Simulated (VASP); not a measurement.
Wanted: the native input for a VASP 6.6.1 run.

```yaml
Task: single point
Functional: LDA
Potentials_or_basis: VASP PAW LDA potentials, release 64 (Sr_sv)
Cutoff: 520 eV
k_mesh: 6 × 6 × 8
Occupations: gaussian, width 0.05 eV
Spin: no spin polarisation
Dipole_correction: no
Further_INCAR_settings: ALGO = Fast; EDIFF = 1e-06; NBANDS = 11
```

The structure of Sr lies in POSCAR:

```
Sr
1.0
   11.5992804724      0.0000000000      0.0000000000
   -5.7996402362     10.0452715548      0.0000000000
    0.0000000000      0.0000000000      3.9671393761
Sr
1
Direct
    0.0000000000      0.0000000000      0.0000000000
```

This isn't the form of Sr at room conditions, which is fcc.

This cell differs from its parent crystal: ratio of the length along z to the lengths across it x 0.85, volume and fractional coordinates fixed.

These files were run (other wordings do the same):

INCAR

```
ALGO = Fast
EDIFF = 1E-6
ENCUT = 520
ISIF = 2
ISMEAR = 0
LASPH = T
LCHARG = F
LREAL = F
LWAVE = F
NBANDS = 11
NELM = 60
PREC = Accurate
SIGMA = 0.05
```

KPOINTS

```
k-points
0
Gamma
  6 6 8
```

Potentials or basis: VASP PAW LDA potentials, release 64 (Sr_sv).

Launch:

```console
$ cat potpaw_LDA.64/Sr_sv/POTCAR > POTCAR
$ mpirun -np 1 vasp_std > vasp.out
```

Results of the run:

```
Pressure               : 0.1 GPa
Band gap on the k mesh : zero (filled and empty bands overlap)
```

Run time: 3.2 min on 1 thread of Intel(R) Xeon(R) Platinum 8559C (Emerald Rapids) (shared host), peak memory 0.5 GiB.
